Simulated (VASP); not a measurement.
# Be7S (P-4) in VASP: single point with PBE

Aim: the single point of Be7S with PBE.

All numbers are computed with VASP 6.6.1; they aren't measurements. Logs are shortened: lines on timing, memory, paths and dates and some standing lists are left out, and cuts for length are marked.

### Step 1. The cell of the first run

It takes space group P-4 (No. 81, tetragonal). The conventional cell has a = 4.669 Å, b = 4.669 Å, c = 3.931 Å, α = 90.00°, β = 90.00°, γ = 90.00°. Be (site symmetry -4) has 12 Be at 2.12 to 2.84 Å within 2.9 Å. Within 2.7 Å of Be (site symmetry 1) lie 1 S at 2.03 Å and 7 Be at 2.12 to 2.43 Å. Be (site symmetry 2) has 8 Be at 2.27 to 2.43 Å and 2 S at 2.78 Å within 3.0 Å. S (site symmetry -4) has 8 Be at 2.03 to 2.78 Å within 2.8 Å.

The cell was generated, and may not be a known phase.

### Step 2. Single point, PBE

INCAR reads:

```
PREC = Accurate
ENCUT = 600
EDIFF = 1E-6
ISMEAR = 0
SIGMA = 0.2
LREAL = F
LASPH = T
NELM = 120
ALGO = Normal
ISIF = 2
LWAVE = F
LCHARG = F
GGA = PE
NBANDS = 20
GGA_COMPAT = F
```

KPOINTS reads:

```
Automatic mesh
0
Gamma
  4 4 4
```

POSCAR reads:

```
Be7S
1.0
    4.6686049413      0.0000000000      0.0000000000
    0.0000000000      4.6686049413      0.0000000000
    0.0000000000      0.0000000000      3.9313384037
Be S
7 1
Direct
    0.5000000000      0.5000000000      0.5000000000
    0.3697308181      0.7911685777      0.8839386984
    0.6302691819      0.2088314223      0.8839386984
    0.7911685777      0.6302691819      0.1160613016
    0.2088314223      0.3697308181      0.1160613016
    0.0000000000      0.5000000000      0.6172767868
    0.5000000000      0.0000000000      0.3827232132
    0.0000000000      0.0000000000      0.0000000000
```

Potentials or basis: VASP PAW PBE potentials, release 64 (Be, S).

Command:

```sh
cat potpaw_PBE.64/Be/POTCAR potpaw_PBE.64/S/POTCAR > POTCAR
mpirun -np 1 vasp_std > vasp.out
```

OUTCAR:

```text
PREC = Accurate
   ENCUT = 600
   EDIFF = 1E-6
   ISMEAR = 0
   LREAL = F
   LASPH = T
   NELM = 120
   ISIF = 2
   GGA = PE

 ion  position               nearest neighbor table
   1  0.500  0.500  0.500-   2 2.12   3 2.12   4 2.12   5 2.12   6 2.38   7 2.38   7 2.38   6 2.38

   2  0.370  0.791  0.884-   8 2.03   1 2.12   7 2.27   7 2.28   5 2.30   4 2.30   3 2.30
   3  0.630  0.209  0.884-   8 2.03   1 2.12   7 2.27   7 2.28   5 2.30   4 2.30   2 2.30
   4  0.791  0.630  0.116-   8 2.03   1 2.12   6 2.27   6 2.28   2 2.30   3 2.30   5 2.30
   5  0.209  0.370  0.116-   8 2.03   1 2.12   6 2.27   6 2.28   2 2.30   3 2.30   4 2.30
   6  0.000  0.500  0.617-   4 2.27   5 2.27   4 2.28   5 2.28   1 2.38   1 2.38
   7  0.500  0.000  0.383-   2 2.27   3 2.27   2 2.28   3 2.28   1 2.38   1 2.38
   8  0.000  0.000  0.000-   2 2.03   3 2.03   4 2.03   5 2.03

  LATTYP: Found a simple tetragonal cell.
 ALAT       =     4.6686049413
 C/A-ratio  =     0.8420799046

  Lattice vectors:

 A1 = (   4.6686049413,   0.0000000000,   0.0000000000)
 A2 = (   0.0000000000,   4.6686049413,   0.0000000000)
 A3 = (   0.0000000000,   0.0000000000,   3.9313384037)

Analysis of symmetry for initial positions (statically):
=====================================================================
 Subroutine PRICEL returns:
 Original cell was already a primitive cell.

 Routine SETGRP: Setting up the symmetry group for a
 simple tetragonal supercell.

 Subroutine GETGRP returns: Found  4 space group operations
 (whereof  4 operations were pure point group operations)
 out of a pool of 16 trial point group operations.

The static configuration has the point symmetry S_4 .

Analysis of symmetry for dynamics (positions and initial velocities):
=====================================================================
 Subroutine PRICEL returns:
 Original cell was already a primitive cell.

 Routine SETGRP: Setting up the symmetry group for a
 simple tetragonal supercell.

 Subroutine GETGRP returns: Found  4 space group operations
 (whereof  4 operations were pure point group operations)
 out of a pool of 16 trial point group operations.

The dynamic configuration has the point symmetry S_4 .

 Subroutine INISYM returns: Found  4 space group operations
 (whereof  4 operations are pure point group operations),
 and found     1 'primitive' translations

----------------------------------------------------------------------------------------

                                     Primitive cell

  volume of cell :      85.6869

  direct lattice vectors                    reciprocal lattice vectors
     4.668604941  0.000000000  0.000000000     0.214196749  0.000000000  0.000000000
     0.000000000  4.668604941  0.000000000     0.000000000  0.214196749  0.000000000
     0.000000000  0.000000000  3.931338404     0.000000000  0.000000000  0.254366299

  length of vectors
     4.668604941  4.668604941  3.931338404     0.214196749  0.214196749  0.254366299

  position of ions in fractional coordinates (direct lattice)
     0.500000000  0.500000000  0.500000000
     0.369730818  0.791168578  0.883938698
     0.630269182  0.208831422  0.883938698
     0.791168578  0.630269182  0.116061302
     0.208831422  0.369730818  0.116061302
     0.000000000  0.500000000  0.617276787
     0.500000000  0.000000000  0.382723213
     0.000000000  0.000000000  0.000000000

  ion indices of the primitive-cell ions
   primitive index   ion index
                 1           1
                 2           2
                 3           3
                 4           4
                 5           5
                 6           6
                 7           7
                 8           8

----------------------------------------------------------------------------------------

 KPOINTS: Automatic mesh

Automatic generation of k-mesh.
 Grid dimensions read from file:
 generate k-points for:    4    4    4

 Generating k-lattice:

  Cartesian coordinates                     Fractional coordinates (reciprocal lattice)
     0.053549187  0.000000000  0.000000000     0.250000000  0.000000000  0.000000000
     0.000000000  0.053549187  0.000000000     0.000000000  0.250000000  0.000000000
     0.000000000  0.000000000  0.063591575     0.000000000  0.000000000  0.250000000

  Length of vectors
     0.053549187  0.053549187  0.063591575

  Shift w.r.t. Gamma in fractional coordinates (k-lattice)
     0.000000000  0.000000000  0.000000000

 Subroutine IBZKPT returns following result:
 ===========================================

 Found     18 irreducible k-points:

 Following reciprocal coordinates:
            Coordinates               Weight
  0.000000  0.000000  0.000000      1.000000
  0.250000  0.000000  0.000000      4.000000
  0.500000  0.000000  0.000000      2.000000
  0.250000  0.250000  0.000000      4.000000
  0.500000  0.250000  0.000000      4.000000
  0.500000  0.500000  0.000000      1.000000
[... 10 lines left out ...]
  0.500000  0.250000  0.500000      4.000000
  0.500000  0.500000  0.500000      1.000000
   k-points           NKPTS =     18   k-points in BZ     NKDIM =     18   number of bands    NBANDS=     20
   number of dos      NEDOS =    301   number of ions     NIONS =      8
   total plane-waves  NPLWV =  51200
   dimension x,y,z NGX =    40 NGY =   40 NGZ =   32
   dimension x,y,z NGXF=    80 NGYF=   80 NGZF=   64
   ions per type =               7   1
   NGX,Y,Z   is equivalent  to a cutoff of  14.24, 14.24, 13.53 a.u.
   NGXF,Y,Z  is equivalent  to a cutoff of  28.49, 28.49, 27.06 a.u.
 SYSTEM =  unknown system
   PREC   = accura    normal or accurate (medium, high low for compatibility)
   ISTART =      0    job   : 0-new  1-cont  2-samecut
   ICHARG =      2    charge: 1-file 2-atom 10-const
   ISPIN  =      1    spin polarized calculation?
   LNONCOLLINEAR =      F non collinear calculations
   LSORBIT =      F    spin-orbit coupling
   LASPH  =      T    aspherical Exc in radial PAW
   ENCUT  =  600.0 eV  44.10 Ry    6.64 a.u.   9.32  9.32  7.85*2*pi/ulx,y,z
   NELM   =    120;   NELMIN=  2; NELMDL= -5     # of ELM steps
   EDIFF  = 0.1E-05   stopping-criterion for ELM
   LREAL  =      F    real-space projection
   EDIFFG = 0.1E-04   stopping-criterion for IOM
   NSW    =      0    number of steps for IOM
   IBRION =     -1    ionic relax: 0-MD 1-quasi-New 2-CG
   NFREE  =      0    steps in history (QN), initial steepest desc. (CG)
   ISIF   =      2    stress and relaxation
   ISYM   =      2    0-nonsym 1-usesym 2-fastsym
   POTIM  = 0.5000    time-step for ionic-motion
   TEBEG  =    0.0;   TEEND  =   0.0 temperature during run
   PSTRESS=    0.0 pullay stress
   NELECT =      20.0000    total number of electrons
   NUPDOWN=      -1.0000    fix difference up-down
   EMIN   =  10.00;   EMAX   =-10.00  energy-range for DOS
   EFERMI =   0.00;   METHOD = LEGACY
   ISMEAR =     0;   SIGMA  =   0.20  broadening in eV -4-tet -1-fermi 0-gaus
   EFERMI_NEDOS =   21; number of points for ismear=-14 and -15
   IALGO  =     38    algorithm
   IMIX   =      4    mixing-type and parameters
     AMIX     =   0.40;   BMIX     =  1.00
     AMIX_MAG =   1.60;   BMIX_MAG =  1.00
  volume/ion in A,a.u.               =      10.71        72.28
  Fermi-wavevector in a.u.,A,eV,Ry     =   1.007968  1.904783 13.823503  1.015999
  Thomas-Fermi vector in A             =   2.140805
   LORBIT       =      0    0 simple, 1 ext, 2 COOP (PROOUT), +10 PAW based schemes
   GGA     = PE    functional components
   LHFCALC =     F    Hartree Fock is set to
   AEXX    =    0.0000 exact exchange contribution
   IVDW    =     0    specifies the selected vdW correction
   LEPSILON=     F    determine dielectric tensor
   LRPA    =     F    only Hartree local field effects (RPA)
 non-spin polarized calculation
 Gauss-broadening in eV      SIGMA  =   0.20
  energy-cutoff  :      600.00
  volume of cell :       85.69
 maximum number of plane-waves:      2892
 NGX is ok and might be reduce to    40

 number of electron      20.0000001 magnetization

 Free energy of the ion-electron system (eV)
  ---------------------------------------------------
  ext. energy  EPLUGINS =         0.00000000
  ---------------------------------------------------
  free energy    TOTEN  =       -27.65220457 eV

  energy without entropy =      -27.64230323  energy(sigma->0) =      -27.64725390

 E-fermi :   5.4606     XC(G=0):  -9.9253

 val. band max:        5.2918080112   @ k =   0.5000   0.2500   0.0000
 cond. band min:       5.5460581971   @ k =   0.5000   0.0000   0.5000
 fundamental gap:      0.2542501860
 Fermi energy:         5.4605664229

 k-point     1 :       0.0000    0.0000    0.0000
  band No.  band energies     occupation
      1      -9.3814      2.00000
      2      -2.1812      2.00000
      3      -1.1785      2.00000
      4      -1.1785      2.00000
      5       0.7551      2.00000
      6       1.3521      2.00000
[... 12 lines left out ...]
     19      11.6564      0.00000
     20      12.6728      0.00000

 k-point     2 :       0.2500    0.0000    0.0000
  band No.  band energies     occupation
      1      -9.3161      2.00000
      2      -3.0224      2.00000
      3      -1.0725      2.00000
      4      -0.6909      2.00000
      5       1.2841      2.00000
      6       1.5846      2.00000
[... 12 lines left out ...]
     19      11.5855      0.00000
     20      12.2223      0.00000

 k-point     3 :       0.5000    0.0000    0.0000
  band No.  band energies     occupation
      1      -9.2467      2.00000
      2      -3.5628      2.00000
      3      -0.9493      2.00000
      4       0.0950      2.00000
      5       0.5574      2.00000
      6       1.5834      2.00000
[... 12 lines left out ...]
     19      11.5815      0.00000
     20      11.6100      0.00000

 k-point     4 :       0.2500    0.2500    0.0000
  band No.  band energies     occupation
      1      -9.2542      2.00000
      2      -2.9885      2.00000
      3      -2.2068      2.00000
      4      -0.0634      2.00000
      5       1.3883      2.00000
      6       1.5624      2.00000
[... 12 lines left out ...]
     19      12.1245      0.00000
     20      12.3556      0.00000

 k-point     5 :       0.5000    0.2500    0.0000
  band No.  band energies     occupation
      1      -9.1886      2.00000
      2      -3.2856      2.00000
      3      -2.1534      2.00000
      4      -0.7202      2.00000
      5       1.7565      2.00000
      6       1.8847      2.00000
[... 12 lines left out ...]
     19      12.1052      0.00000
     20      12.4181      0.00000
[... 215 lines left out ...]
      6       1.4499      2.00000
[... 12 lines left out ...]
     19      13.6397      0.00000
     20      13.8629      0.00000

 k-point    16 :       0.2500    0.2500    0.5000
  band No.  band energies     occupation
      1      -9.0074      2.00000
      2      -1.9292      2.00000
      3      -1.6701      2.00000
      4      -1.4341      2.00000
      5       0.7773      2.00000
      6       0.8686      2.00000
[... 12 lines left out ...]
     19      13.6927      0.00000
     20      14.1852      0.00000

 k-point    17 :       0.5000    0.2500    0.5000
  band No.  band energies     occupation
      1      -8.9527      2.00000
      2      -2.3464      2.00000
      3      -1.4967      2.00000
      4      -0.7598      2.00000
      5      -0.3499      2.00000
      6       0.5611      2.00000
[... 12 lines left out ...]
     19      13.2205      0.00000
     20      13.4555      0.00000

 k-point    18 :       0.5000    0.5000    0.5000
  band No.  band energies     occupation
      1      -8.9002      2.00000
      2      -2.0617      2.00000
      3      -2.0617      2.00000
      4      -0.2569      2.00000
      5      -0.0357      2.00000
      6       0.3454      2.00000
[... 12 lines left out ...]
     19      12.3077      0.00000
     20      12.3077      0.00000

------------------------ aborting loop because EDIFF is reached ----------------------------------------

  FORCE on cell =-STRESS in cart. coord.  units (eV):
  Direction    XX          YY          ZZ          XY          YZ          ZX
  --------------------------------------------------------------------------------------
  -------------------------------------------------------------------------------------
  Total        0.1413743      0.1413743      0.1261868      0.0000000      0.0000000      0.0000000
  in kB        2.6434218      2.6434218      2.3594439      0.0000008      0.0000000      0.0000000
  external PRESSURE =       2.5487625 kB  Pullay stress =       0.0000000 kB

 VOLUME and BASIS-vectors are now :
 -----------------------------------------------------------------------------
  energy-cutoff  :      600.00
  volume of cell :       85.69
      direct lattice vectors                 reciprocal lattice vectors
     4.668604941  0.000000000  0.000000000     0.214196749  0.000000000  0.000000000
     0.000000000  4.668604941  0.000000000     0.000000000  0.214196749  0.000000000
     0.000000000  0.000000000  3.931338404     0.000000000  0.000000000  0.254366299

 POSITION                                       TOTAL-FORCE (eV/Angst)
 -----------------------------------------------------------------------------------
      2.33430      2.33430      1.96567        -0.000000     -0.000000      0.000000
      1.72613      3.69365      3.47506        -0.005019     -0.000442     -0.005404
      2.94248      0.97495      3.47506         0.005019      0.000442     -0.005404
      3.69365      2.94248      0.45628        -0.000442      0.005019      0.005404
      0.97495      1.72613      0.45628         0.000442     -0.005019      0.005404
      0.00000      2.33430      2.42672        -0.000000      0.000000     -0.015627
      2.33430      0.00000      1.50461        -0.000000     -0.000000      0.015627
      0.00000      0.00000      0.00000        -0.000000      0.000000      0.000000
 -----------------------------------------------------------------------------------
    total drift:                               -0.000000     -0.000000     -0.000000

  FREE ENERGIE OF THE ION-ELECTRON SYSTEM (eV)
  ---------------------------------------------------
  free  energy   TOTEN  =       -27.6522045699 eV

  energy  without entropy=      -27.6423032349  energy(sigma->0) =      -27.64725390
```

Run time: 24 s. Hardware: 1 thread of Intel Xeon 8481C, shared host; peak memory 0.22 GiB.

What came out:

| Item | Value |
| --- | --- |
| Free energy | -27.6522 eV |
| Pressure | 0.3 GPa |
| Largest force | 0.016 eV/Å |
| Band gap on the k mesh | 0.25 eV (least direct gap 0.49 eV) |

Forces on the atoms (eV/Å):
```
Be   0.000  0.000  0.000
Be  -0.005  0.000 -0.005
Be   0.005  0.000 -0.005
Be   0.000  0.005  0.005
Be   0.000 -0.005  0.005
Be   0.000  0.000 -0.016
Be   0.000  0.000  0.016
S    0.000  0.000  0.000
```

Levels at points of the mesh, in eV from the valence-band top:
```csv
k point,band 6,band 7,band 8,band 9,band 10,band 11,band 12,band 13,band 14,band 15
"(0.00, 0.00, 0.00)",-3.94,-1.75,-1.75,-1.59,-0.46,0.53,2.22,2.72,2.72,4.11
"(0.50, 0.00, 0.00)",-3.71,-2.91,-1.75,-0.67,-0.52,0.79,1.60,3.04,3.84,4.32
"(0.50, 0.50, 0.00)",-2.18,-2.18,-0.66,-0.20,-0.20,0.61,1.36,2.95,3.14,3.16
"(0.00, 0.00, 0.50)",-3.71,-2.82,-2.48,-2.48,-1.10,0.86,1.64,1.64,3.00,3.47
"(0.50, 0.00, 0.50)",-3.84,-3.69,-1.90,-1.68,-0.23,0.25,0.39,1.69,2.92,5.22
"(0.50, 0.50, 0.50)",-4.95,-4.35,-4.35,-0.17,-0.17,2.90,3.45,4.15,5.04,5.04
```

A k mesh can miss the band edges.
